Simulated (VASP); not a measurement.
# CmAs (P1) in VASP: single point with PBE

Aim: the single point of CmAs with PBE.

Program: VASP 6.6.1. These are calculated values, not measurements. Logs are shortened: lines on timing, memory, paths and dates and some standing lists are left out, and cuts for length are marked.

## 1. The cell of the first run

The typed cell holds 2 atoms: a = 4.258 Å, b = 4.223 Å, c = 4.160 Å, α = 57.97°, β = 59.05°, γ = 58.85°.

## 2. Single point, PBE

Input file POSCAR:

```
CmAs
1.0
    0.0233750000      2.9948030000      3.0271050000
    2.9871390000      0.0665680000      2.9839110000
    2.9587300000      2.9232010000      0.0949770000
Cm As
1 1
Direct
    0.4499320000      0.4814940000      0.5232860000
    0.9657070000      0.9920620000      0.0707560000
```

Input file INCAR.step1:

```
SYSTEM = CmAs
ALGO = Normal
EDIFF = 1E-7
ENCUT = 520
GGA = PE
ISIF = 2
ISMEAR = 1
LASPH = .True.
LCHARG = .True.
LMAXMIX = 6
LREAL = .False.
LWAVE = .False.
NBANDS = 18
NELM = 100
PREC = Accurate
SIGMA = 0.223
```

Input file KPOINTS.step1:

```
Automatic mesh
0
Gamma
  5 5 5
  0.5 0.5 0
```

Input file INCAR.step2:

```
SYSTEM = CmAs
ALGO = Normal
EDIFF = 1E-7
ENCUT = 520
GGA = PE
ICHARG = 11
ISIF = 2
ISMEAR = -5
LASPH = .True.
LCHARG = .False.
LMAXMIX = 6
LORBIT = 11
LREAL = .False.
LWAVE = .False.
NBANDS = 18
NEDOS = 1001
NELM = 100
PREC = Accurate
SIGMA = 0.223
```

Input file KPOINTS.step2:

```
k-points
0
Gamma
  8 8 8
  0 0 0
```

Potentials or basis: VASP PAW PBE potentials, release 64 (Cm, As).

Started as:

```bash
$ cat potpaw_PBE.64/Cm/POTCAR potpaw_PBE.64/As/POTCAR > POTCAR
$ cp INCAR.step1 INCAR
$ cp KPOINTS.step1 KPOINTS
$ mpirun -np 1 vasp_std > vasp.out
$ cp INCAR.step2 INCAR
$ cp KPOINTS.step2 KPOINTS
$ mpirun -np 1 vasp_std > vasp.out
```

OUTCAR:

```text
SYSTEM = CmAs
   EDIFF = 1E-7
   ENCUT = 520
   GGA = PE
   ICHARG = 11
   ISIF = 2
   ISMEAR = -5
   LASPH = .True.
   LORBIT = 11
   LREAL = .False.
   NELM = 100
   PREC = Accurate

 ion  position               nearest neighbor table
   1  0.450  0.481  0.523-   2 2.74   2 2.80   2 2.88   2 3.06   2 3.12   2 3.14
   2  0.966  0.992  0.071-   1 2.74   1 2.80   1 2.88   1 3.06   1 3.12   1 3.14

  LATTYP: Found a triclinic cell.
 ALAT       =     4.1603134413
 B/A-ratio  =     1.0149945083
 C/A-ratio  =     0.9974141392
 COS(alpha) =     0.0008182715
 COS(beta)  =     0.4748257455
 COS(gamma) =     0.5302978332

  Lattice vectors:

 A1 = (   2.9587300000,   2.9232010000,   0.0949770000)
 A2 = (   2.9871390000,   0.0665680000,   2.9839110000)
 A3 = (   2.9353550000,  -0.0716020000,  -2.9321280000)

Analysis of symmetry for initial positions (statically):
=====================================================================
 Subroutine PRICEL returns:
 Original cell was already a primitive cell.

 Routine SETGRP: Setting up the symmetry group for a
 triclinic supercell.

 Subroutine GETGRP returns: Found  1 space group operations
 (whereof  1 operations were pure point group operations)
 out of a pool of  2 trial point group operations.

The static configuration has the point symmetry C_1 .

Analysis of symmetry for dynamics (positions and initial velocities):
=====================================================================
 Subroutine PRICEL returns:
 Original cell was already a primitive cell.

 Routine SETGRP: Setting up the symmetry group for a
 triclinic supercell.

 Subroutine GETGRP returns: Found  1 space group operations
 (whereof  1 operations were pure point group operations)
 out of a pool of  2 trial point group operations.

The dynamic configuration has the point symmetry C_1 .

 Subroutine INISYM returns: Found  1 space group operations
 (whereof  1 operations are pure point group operations),
 and found     1 'primitive' translations

----------------------------------------------------------------------------------------

                                     Primitive cell

  volume of cell :      51.2230

  direct lattice vectors                    reciprocal lattice vectors
     0.023375000  2.994803000  3.027105000    -0.170162875  0.166817273  0.166625435
     2.987139000  0.066568000  2.983911000     0.167198381 -0.174807609  0.171651162
     2.958730000  2.923201000  0.094977000     0.170523418  0.175168154 -0.174615713

  length of vectors
     4.258257400  4.222695296  4.160313441     0.290770429  0.296609373  0.300420981

  position of ions in fractional coordinates (direct lattice)
     0.449932000  0.481494000  0.523286000
     0.965707000  0.992062000  0.070756000

  ion indices of the primitive-cell ions
   primitive index   ion index
                 1           1
                 2           2

----------------------------------------------------------------------------------------

 KPOINTS: k-points

Automatic generation of k-mesh.
 Grid dimensions read from file:
 generate k-points for:    8    8    8

 Generating k-lattice:

  Cartesian coordinates                     Fractional coordinates (reciprocal lattice)
    -0.021270359  0.020852159  0.020828179     0.125000000 -0.000000000 -0.000000000
     0.020899798 -0.021850951  0.021456395    -0.000000000  0.125000000  0.000000000
     0.021315427  0.021896019 -0.021826964    -0.000000000  0.000000000  0.125000000

  Length of vectors
     0.036346304  0.037076172  0.037552623

  Shift w.r.t. Gamma in fractional coordinates (k-lattice)
     0.000000000  0.000000000  0.000000000

 TETIRR: Found   1536 inequivalent tetrahedra from     3072

 Subroutine IBZKPT returns following result:
 ===========================================

 Found    260 irreducible k-points:

 Following reciprocal coordinates:
            Coordinates               Weight
  0.000000  0.000000  0.000000      1.000000
  0.125000 -0.000000 -0.000000      2.000000
  0.250000 -0.000000 -0.000000      2.000000
  0.375000 -0.000000 -0.000000      2.000000
  0.500000 -0.000000 -0.000000      1.000000
  0.000000  0.125000  0.000000      2.000000
[... 16 lines left out ...]
  0.125000  0.375000  0.000000      2.000000
  0.250000  0.375000  0.000000      2.000000
 [... further k-points ...]
   k-points           NKPTS =    260   k-points in BZ     NKDIM =    260   number of bands    NBANDS=     18
   number of dos      NEDOS =   1001   number of ions     NIONS =      2
   total plane-waves  NPLWV =  32768
   dimension x,y,z NGX =    32 NGY =   32 NGZ =   32
   dimension x,y,z NGXF=    64 NGYF=   64 NGZF=   64
   ions per type =               1   1
   NGX,Y,Z   is equivalent  to a cutoff of  12.49, 12.60, 12.79 a.u.
   NGXF,Y,Z  is equivalent  to a cutoff of  24.99, 25.20, 25.57 a.u.
 SYSTEM =  CmAs
   PREC   = accura    normal or accurate (medium, high low for compatibility)
   ISTART =      0    job   : 0-new  1-cont  2-samecut
   ICHARG =     11    charge: 1-file 2-atom 10-const
   ISPIN  =      1    spin polarized calculation?
   LNONCOLLINEAR =      F non collinear calculations
   LSORBIT =      F    spin-orbit coupling
   LASPH  =      T    aspherical Exc in radial PAW
   ENCUT  =  520.0 eV  38.22 Ry    6.18 a.u.   7.92  7.85  7.74*2*pi/ulx,y,z
   NELM   =    100;   NELMIN=  2; NELMDL=  0     # of ELM steps
   EDIFF  = 0.1E-06   stopping-criterion for ELM
   LREAL  =      F    real-space projection
   EDIFFG = 0.1E-05   stopping-criterion for IOM
   NSW    =      0    number of steps for IOM
   IBRION =     -1    ionic relax: 0-MD 1-quasi-New 2-CG
   NFREE  =      0    steps in history (QN), initial steepest desc. (CG)
   ISIF   =      2    stress and relaxation
   ISYM   =      2    0-nonsym 1-usesym 2-fastsym
   POTIM  = 0.5000    time-step for ionic-motion
   TEBEG  =    0.0;   TEEND  =   0.0 temperature during run
   PSTRESS=    0.0 pullay stress
   NELECT =      23.0000    total number of electrons
   NUPDOWN=      -1.0000    fix difference up-down
   EMIN   =  10.00;   EMAX   =-10.00  energy-range for DOS
   EFERMI =   0.00;   METHOD = LEGACY
   ISMEAR =    -5;   SIGMA  =   0.22  broadening in eV -4-tet -1-fermi 0-gaus
   EFERMI_NEDOS =   21; number of points for ismear=-14 and -15
   IALGO  =     38    algorithm
   IMIX   =      4    mixing-type and parameters
     AMIX     =   0.40;   BMIX     =  1.00
     AMIX_MAG =   1.60;   BMIX_MAG =  1.00
  volume/ion in A,a.u.               =      25.61       172.83
  Fermi-wavevector in a.u.,A,eV,Ry     =   1.253610  2.368980 21.382078  1.571538
  Thomas-Fermi vector in A             =   2.387455
   LORBIT       =     11    0 simple, 1 ext, 2 COOP (PROOUT), +10 PAW based schemes
   GGA     = PE    functional components
   LHFCALC =     F    Hartree Fock is set to
   AEXX    =    0.0000 exact exchange contribution
   IVDW    =     0    specifies the selected vdW correction
   LEPSILON=     F    determine dielectric tensor
   LRPA    =     F    only Hartree local field effects (RPA)
 non-spin polarized calculation
 Fermi weights with tetrahedron method with Bloechl corrections
  energy-cutoff  :      520.00
  volume of cell :       51.22
 maximum number of plane-waves:      1398

 number of electron      23.0000001 magnetization

 Free energy of the ion-electron system (eV)
  ---------------------------------------------------
  ext. energy  EPLUGINS =         0.00000000
  ---------------------------------------------------
  free energy    TOTEN  =       -19.78546632 eV

  energy without entropy =      -19.78546632  energy(sigma->0) =      -19.78546632

 E-fermi :   7.0137     XC(G=0): -10.5954

 val. band max:        7.0271226728   @ k =   0.1250   0.2500   0.1250
 cond. band min:       7.0045486865   @ k =  -0.0000   0.2500   0.2500
 fundamental gap:     -0.0225739863
 Fermi energy:         7.0137309074

 k-point     1 :       0.0000    0.0000    0.0000
  band No.  band energies     occupation
      1     -42.3445      2.00000
      2     -12.5932      2.00000
      3     -12.5691      2.00000
      4     -12.5388      2.00000
      5      -3.8927      2.00000
      6       5.7355      2.00000
[... 10 lines left out ...]
     17       9.6457      0.00000
     18      10.0055      0.00000

 k-point     2 :       0.1250   -0.0000   -0.0000
  band No.  band energies     occupation
      1     -42.3435      2.00000
      2     -12.6539      2.00000
      3     -12.5749      2.00000
      4     -12.5478      2.00000
      5      -3.6756      2.00000
      6       5.2809      2.00000
[... 10 lines left out ...]
     17       9.5972      0.00000
     18       9.7456      0.00000

 k-point     3 :       0.2500   -0.0000   -0.0000
  band No.  band energies     occupation
      1     -42.3412      2.00000
      2     -12.8068      2.00000
      3     -12.5828      2.00000
      4     -12.5618      2.00000
      5      -3.1163      2.00000
      6       4.2079      2.00000
[... 10 lines left out ...]
     17      10.2005      0.00000
     18      10.3690      0.00000

 k-point     4 :       0.3750   -0.0000   -0.0000
  band No.  band energies     occupation
      1     -42.3388      2.00000
      2     -12.9522      2.00000
      3     -12.5902      2.00000
      4     -12.5745      2.00000
      5      -2.4741      2.00000
      6       3.1712      2.00000
[... 10 lines left out ...]
     17      11.1054      0.00000
     18      11.4574      0.00000

 k-point     5 :       0.5000   -0.0000   -0.0000
  band No.  band energies     occupation
      1     -42.3379      2.00000
      2     -13.0101      2.00000
      3     -12.5932      2.00000
      4     -12.5796      2.00000
      5      -2.1654      2.00000
      6       2.7289      2.00000
[... 10 lines left out ...]
     17      11.7678      0.00000
     18      12.0270      0.00000

 k-point     6 :       0.0000    0.1250    0.0000
  band No.  band energies     occupation
      1     -42.3434      2.00000
      2     -12.6414      2.00000
      3     -12.5855      2.00000
      4     -12.5550      2.00000
      5      -3.6707      2.00000
      6       5.3254      2.00000
[... 10 lines left out ...]
     17       9.3941      0.00000
     18       9.7225      0.00000

 k-point     7 :       0.1250    0.1250   -0.0000
  band No.  band energies     occupation
      1     -42.3431      2.00000
      2     -12.6271      2.00000
      3     -12.5960      2.00000
      4     -12.5773      2.00000
      5      -3.6297      2.00000
      6       5.1035      2.00000
[... 10 lines left out ...]
     17       9.8228      0.00000
     18      10.0904      0.00000

 k-point     8 :       0.2500    0.1250   -0.0000
  band No.  band energies     occupation
      1     -42.3413      2.00000
      2     -12.7437      2.00000
      3     -12.6028      2.00000
      4     -12.5887      2.00000
      5      -3.2445      2.00000
      6       4.3985      2.00000
[... 10 lines left out ...]
     17      10.4575      0.00000
     18      10.6257      0.00000
[... 229 lines left out ...]
     17      11.5864      0.00000
     18      11.8268      0.00000

 k-point    20 :      -0.2500    0.2500    0.0000
  band No.  band energies     occupation
      1     -42.3373      2.00000
      2     -12.9011      2.00000
      3     -12.6959      2.00000
      4     -12.5965      2.00000
      5      -2.4993      2.00000
      6       3.5500      2.00000
[... 10 lines left out ...]
     17      11.4799      0.00000
     18      11.7521      0.00000

 k-point    21 :      -0.1250    0.2500    0.0000
  band No.  band energies     occupation
      1     -42.3391      2.00000
      2     -12.8629      2.00000
      3     -12.6286      2.00000
      4     -12.5800      2.00000
      5      -2.7953      2.00000
      6       3.8289      2.00000
[... 10 lines left out ...]
     17      10.5453      0.00000
     18      11.2946      0.00000

 k-point    22 :      -0.0000    0.3750    0.0000
  band No.  band energies     occupation
      1     -42.3379      2.00000
      2     -12.9532      2.00000
      3     -12.6015      2.00000
      4     -12.5907      2.00000
      5      -2.4477      2.00000
      6       3.2163      2.00000
[... 10 lines left out ...]
     17      11.1324      0.00000
     18      11.4784      0.00000

 k-point    23 :       0.1250    0.3750    0.0000
  band No.  band energies     occupation
      1     -42.3381      2.00000
      2     -12.8923      2.00000
      3     -12.6218      2.00000
      4     -12.6094      2.00000
      5      -2.6759      2.00000
      6       3.6110      2.00000
[... 10 lines left out ...]
     17      11.3718      0.00000
     18      11.6187      0.00000

 k-point    24 :       0.2500    0.3750    0.0000
  band No.  band energies     occupation
      1     -42.3375      2.00000
      2     -12.8372      2.00000
      3     -12.6683      2.00000
      4     -12.6462      2.00000
      5      -2.8780      2.00000
      6       4.1103      2.00000
[... 10 lines left out ...]
     17      11.5192      0.00000
     18      11.6831      0.00000

 [... further k-points ...]

------------------------ aborting loop because EDIFF is reached ----------------------------------------

  FORCE on cell =-STRESS in cart. coord.  units (eV):
  Direction    XX          YY          ZZ          XY          YZ          ZX
  --------------------------------------------------------------------------------------
  -------------------------------------------------------------------------------------
  Total       -5.0487351     -4.2027857     -4.8575734     -0.0531946     -0.3624111     -0.2417873
  in kB     -157.9168030   -131.4567831   -151.9375542     -1.6638453    -11.3356702     -7.5627406
  external PRESSURE =    -147.1037134 kB  Pullay stress =       0.0000000 kB

 VOLUME and BASIS-vectors are now :
 -----------------------------------------------------------------------------
  energy-cutoff  :      520.00
  volume of cell :       51.22
      direct lattice vectors                 reciprocal lattice vectors
     0.023375000  2.994803000  3.027105000    -0.170162875  0.166817273  0.166625435
     2.987139000  0.066568000  2.983911000     0.167198381 -0.174807609  0.171651162
     2.958730000  2.923201000  0.094977000     0.170523418  0.175168154 -0.174615713

 POSITION                                       TOTAL-FORCE (eV/Angst)
 -----------------------------------------------------------------------------------
      2.99707      2.90918      2.84843         0.642644      0.860805      0.331780
      3.19535      3.16498      5.89024        -0.642644     -0.860805     -0.331780
 -----------------------------------------------------------------------------------
    total drift:                               -0.001965     -0.004486     -0.004259

  FREE ENERGIE OF THE ION-ELECTRON SYSTEM (eV)
  ---------------------------------------------------
  free  energy   TOTEN  =       -19.7854663224 eV

  energy  without entropy=      -19.7854663224  energy(sigma->0) =      -19.78546632

 total charge

# of ion       s       p       d       f       tot
--------------------------------------------------
    1        2.150   6.244   0.655   7.202  16.251
    2        1.222   1.584   0.027   0.000   2.833
--------------------------------------------------
tot          3.371   7.828   0.682   7.202  19.084
```

It took 6 min on 1 thread of AMD EPYC 7R43 (Zen 3), shared host; peak memory 0.38 GiB.

What came out:

* Valence electrons inside the program's atomic spheres: Cm 16.25; As 2.83

Caveat: the k points lie up to 0.38 Å⁻¹ apart; spin-orbit coupling is left out, which moves the levels of the heavy elements; an odd number of electrons without spin polarisation forces a metal; a magnetic or distorted state may lie lower. Spin polarisation is off, so any magnetic state and its effect on volume and gap are missing.
